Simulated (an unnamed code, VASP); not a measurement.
## Two plane-wave programs on CdGaC4N4

File INCAR:

```
PREC     = Accurate       # precision mode
ENCUT    = 600            # plane-wave cutoff, eV
EDIFF    = 1E-7           # SCF threshold, eV
ISMEAR   = 0              # smearing method
SIGMA    = 0.1            # smearing width, eV
LREAL    = F              # projectors in reciprocal space
LASPH    = T              # aspherical terms in the spheres
NELM     = 80             # most SCF steps
ALGO     = Normal         # electronic algorithm
ISIF     = 3              # what is computed and relaxed
LWAVE    = F              # write WAVECAR
LCHARG   = F              # write CHGCAR
GGA      = PE             # functional
IBRION   = 2              # ionic algorithm
NSW      = 90             # ionic steps
EDIFFG   = -0.04          # ionic threshold
```

KPOINTS

```
regular mesh
0
Gamma
  4 4 4
```

The input POSCAR:

```
CdGaC4N4
1.0
    3.6511458600     -4.0859031500      0.0000000000
    3.6511458600      4.0859031500      0.0000000000
    0.0000000000      0.0000000000      7.3022917300
Cd Ga C N
1 1 4 4
Direct
    0.5000000000      0.5000000000      0.5000000000
    0.0000000000      0.0000000000      0.0000000000
    0.8164036000      0.8164036000      0.8164036000
    0.1835964000      0.1835964000      0.1835964000
    0.8164036000      0.8164036000      0.1835964000
    0.1835964000      0.1835964000      0.8164036000
    0.7031083600      0.7031083600      0.7031083600
    0.2968916400      0.2968916400      0.2968916400
    0.7031083600      0.7031083600      0.2968916400
    0.2968916400      0.2968916400      0.7031083600
```

Input for the unnamed code:

```yaml
crystal:
  lattice:
    - [3.65114586, -4.08590315, 0.0]
    - [3.65114586, 4.08590315, 0.0]
    - [0.0, 0.0, 7.30229173]
  atoms:
    - { symbol: Cd, position: [0.5, 0.5, 0.5] }
    - { symbol: Ga, position: [0.0, 0.0, 0.0] }
    - { symbol: C, position: [0.8164036, 0.8164036, 0.8164036] }
    - { symbol: C, position: [0.1835964, 0.1835964, 0.1835964] }
    - { symbol: C, position: [0.8164036, 0.8164036, 0.1835964] }
    - { symbol: C, position: [0.1835964, 0.1835964, 0.8164036] }
    - { symbol: "N", position: [0.70310836, 0.70310836, 0.70310836] }
    - { symbol: "N", position: [0.29689164, 0.29689164, 0.29689164] }
    - { symbol: "N", position: [0.70310836, 0.70310836, 0.29689164] }
    - { symbol: "N", position: [0.29689164, 0.29689164, 0.70310836] }
basis:
  ecutwfc: 420
kpoints:
  mp_grid: { grid: [4, 4, 4] }
hamiltonian:
  xc: pbe
scf:
  occupations: { method: gaussian, width: 0.1 }
  lower_state_search: "off"
output:
  forces: true
  stress: true
  eigenvalues: true
relax:
  adjacent_minimum: "off"
  f_tol: 0.04
  max_steps: 70
  cell: { stress_tol: 0.4 }
```

Alike in both runs: task relaxation of cell and atoms; functional PBE; k mesh 4 × 4 × 4; occupations gaussian, width 0.1 eV; no spin polarisation.

|  | VASP | unnamed code |
| --- | --- | --- |
| version | VASP 6.6.1 | unnamed code |
| potentials or method | VASP PAW PBE potentials, release 64 (Cd, Ga_d, C, N) | scalar-relativistic, plane waves, PAW |
| plane-wave cutoff (eV) | 600 | 420 |
| valence electrons in the cell | 61 | 69 |

|  | VASP | unnamed code | unnamed code less VASP |
| --- | --- | --- | --- |
| gap on the k mesh at the Fermi level, each at its own relaxed structure (eV) | none | none | - |
| relaxed volume (Å³/atom) | 24.15 | 23.81 | -0.345 |
| relaxed length of the cell vector where the two differ most in proportion (Å) | 5.608 | 5.571 | -0.0365 |

A gap of «none» marks a metal or a gap that the smearing closes. VASP's potentials hold 61 valence electrons a cell and the unnamed code's 69, so a difference there can come from the potentials and not from the codes.

Noted on VASP's run: the standard files for N, O and F lose accuracy on very short bonds.

Time and hardware:

- unnamed code: 95 s of wall time on 1 thread of an AMD EPYC 7R13 (Zen 3), started by `dft run input.yaml --threads 1 --pin off --max-ram 2560MiB --backend cpu --events-out ev --progress --plain --runs-dir out`.

Each run was timed once on a shared host, so it is rough. The unnamed code's time covers its whole relaxation, of 7 steps. The unnamed code was a development build. These times show the scale of the cost.
